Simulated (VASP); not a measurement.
MnS, 4 atoms in the cell. It takes space group R-3m (No. 166, trigonal). Conventional cell: a = 3.739 Å, b = 3.739 Å, c = 9.101 Å, α = 90.00°, β = 90.00°, γ = 120.00°. Mn (site symmetry -3m) has 6 S at 2.64 Å within 3.5 Å. Within 3.5 Å of S (site symmetry -3m) lie 6 Mn at 2.64 Å. 

| Property | Result |
| --- | --- |
| Program | VASP 6.6.1 |
| Task | single point |
| Functional | PBE |
| Potentials or basis | VASP PAW PBE potentials, release 64 (Mn_pv, S) |
| Cutoff | 520 eV |
| k mesh | 8 × 8 × 8 |
| Occupations | fermi-dirac, width 0.05 eV |
| Spin | collinear spin, antiferromagnetic start |
| Starting moments | [4.9, -4.9, 0.0, 0.0] μB |
| Hubbard terms | Mn d U = 3.9 eV |
| Dipole correction | no |
| Further INCAR settings | ALGO = Normal; EDIFF = 1e-06; NBANDS = 31 |

Potentials or basis: VASP PAW PBE potentials, release 64 (Mn_pv, S).

The run is started by

```bash
$ cat potpaw_PBE.64/Mn_pv/POTCAR potpaw_PBE.64/S/POTCAR > POTCAR
$ mpirun -np 1 vasp_std > vasp.out
```

Hardware: 1 thread of Intel(R) Xeon(R) 6975P-C (Granite Rapids) (shared host).

Q: How long does it take, and how much memory?

A: Wall time 5.3 min on 1 thread of Intel(R) Xeon(R) 6975P-C (Granite Rapids), with other jobs on the host, peak memory 0.52 GiB. Counts: scf iterations 15, k points 65.
